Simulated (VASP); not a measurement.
SrTiO3: single point with PBE

The system is SrTiO3.

```xyz
5
Lattice="3.9053 0.0000 0.0000 0.0000 3.9053 0.0000 0.0000 0.0000 3.9053" Properties=species:S:1:pos:R:3 pbc="T T T"
Sr    1.9526    1.9526    1.9526
Ti    0.0000    0.0000    0.0000
O     1.9526    0.0000    0.0000
O     0.0000    1.9526    0.0000
O     0.0000    0.0000    1.9526
```

```
Program             : VASP 6.6.1
Task                : single point
Functional          : PBE
Potentials or basis : VASP PAW PBE potentials, release 64 (Sr_sv, Ti_sv, O)
Cutoff              : 600 eV
k mesh              : 12 × 12 × 12
Occupations         : gaussian, width 0.02 eV
Spin                : no spin polarisation
```

```
Pressure               : 4.7 GPa
Band gap on the k mesh : 1.86 eV (least direct gap 2.21 eV)
```

Levels at points of the mesh, in eV from the valence-band top:
```
           k point  band 18  band 19  band 20  band 21  band 22  band 23
(0.00, 0.00, 0.00)    -0.36    -0.36    -0.36     1.86     1.86     1.86
(0.50, 0.00, 0.00)    -1.99    -0.73    -0.73     2.03     3.78     3.78
(0.50, 0.50, 0.00)    -1.57    -1.57    -0.09     3.79     3.79     4.24
(0.50, 0.50, 0.50)     0.00     0.00     0.00     4.46     4.46     4.46
```

Wall time 120 s on 1 thread of Intel(R) Xeon(R) Processor (Emerald Rapids), with other jobs on the host, peak memory 0.3 GiB.

Caveat: the cell stands under pressure. A k mesh can miss the band edges.
